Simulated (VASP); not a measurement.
A run of VASP 6.6.1 is set up as follows.

The input INCAR:

```
PREC = Accurate
ENCUT = 520
EDIFF = 1E-7
ISMEAR = 0
SIGMA = 0.05
LREAL = F
LASPH = T
NELM = 60
ALGO = Normal
ISIF = 2
LWAVE = F
LCHARG = F
GGA = PE
NBANDS = 26
```

The input KPOINTS:

```
Automatic mesh
0
Gamma
  9 9 9
```

Contents of POSCAR:

```
GaP
1.0
    1.8707209386      1.0800612375      6.1978267683
   -1.8707209386      1.0800612375      6.1978267683
    0.0000000000     -2.1601224750      6.1978267683
Ga P
2 2
Direct
    0.4355841032      0.4355841032      0.4355841032
    0.5644158968      0.5644158968      0.5644158968
    0.0575077006      0.0575077006      0.0575077006
    0.9424922994      0.9424922994      0.9424922994
```

Potentials or basis: VASP PAW PBE potentials, release 64 (Ga_d, P).

The run is started by

```sh
$ cat potpaw_PBE.64/Ga_d/POTCAR potpaw_PBE.64/P/POTCAR > POTCAR
$ mpirun -np 1 vasp_std > vasp.out
```

Problem. Predict the band gap on the k mesh.

Solution. 0.81 eV (least direct gap 1.35 eV).

Problem. What does it give for the pressure?

Solution. 10.2 GPa.

Problem. Predict the largest force.

Solution. 0.268 eV/Å.

Forces in eV/Å, atoms in the order of the input:
```
Ga   0.000  0.000  0.133
Ga   0.000  0.000 -0.133
P    0.000  0.000  0.268
P    0.000  0.000 -0.268
```

Caveat: the cell stands under pressure. A k mesh can miss the band edges.

Timing: the PBE single point behind this (4 atoms in its input) took 5 min on one MPI rank of AMD EPYC 9R45 (Zen 5). The host was shared with other jobs, which can slow a run.
